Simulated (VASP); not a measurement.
Wanted: the native input for a VASP 6.6.1 run.

* Task: relaxation of shape and atoms at fixed volume
* Functional: PBE
* Dispersion: D3(BJ)
* Potentials or basis: VASP PAW PBE potentials, release 64 (O)
* Cutoff: 600 eV
* k mesh: 12 × 12 × 12
* Occupations: gaussian, width 0.02 eV
* Spin: collinear spin, ferromagnetic start
* Starting moments: [0.61, 0.61] μB
* Dipole correction: no
* Further INCAR settings: ALGO = Normal; EDIFF = 1e-07; IBRION = 2; EDIFFG = -0.01; NSW = 50; ISIF = 4

The structure of O lies in POSCAR:

```
O
1.0
    1.6863442931      0.9736113316      3.7491541146
   -1.6863442931      0.9736113316      3.7491541146
    0.0000000000     -1.9472226631      3.7491541146
O
2
Direct
    0.0535575769      0.0535575769      0.0535575769
    0.9464424231      0.9464424231      0.9464424231
```

One way to write it, as run:

INCAR

```
PREC = Accurate
ENCUT = 600
EDIFF = 1E-7
ISMEAR = 0
SIGMA = 0.02
LREAL = False
LASPH = True
NELM = 150
ALGO = Normal
ISIF = 4
LWAVE = False
LCHARG = False
ISPIN = 2
MAGMOM = 0.61 0.61
LORBIT = 11
GGA = PE
IVDW = 12
IBRION = 2
NSW = 50
EDIFFG = -0.01
```

KPOINTS

```
Automatic mesh
0
Gamma
  12 12 12
```

Potentials or basis: VASP PAW PBE potentials, release 64 (O).

Launch:

```console
$ cat potpaw_PBE.64/O/POTCAR > POTCAR
$ mpirun -np 1 vasp_std > vasp.out
```

It gave:

```yaml
Pressure_after_relaxing: 0.2 GPa
Band_gap_on_the_k_mesh: 1.35 eV (least direct gap 1.40 eV)
Net_moment: 2.00 μB per cell
Site_moments: O +0.81 μB
Valence_electrons_inside_the_program's_atomic_spheres: O 4.89
Dispersion_energy_per_atom: -0.042 eV
```

Caveat: the standard files for N, O and F lose accuracy on very short bonds.

Wall time 40 min on 1 thread of AMD EPYC 7R13, on a shared host, peak memory 0.34 GiB.
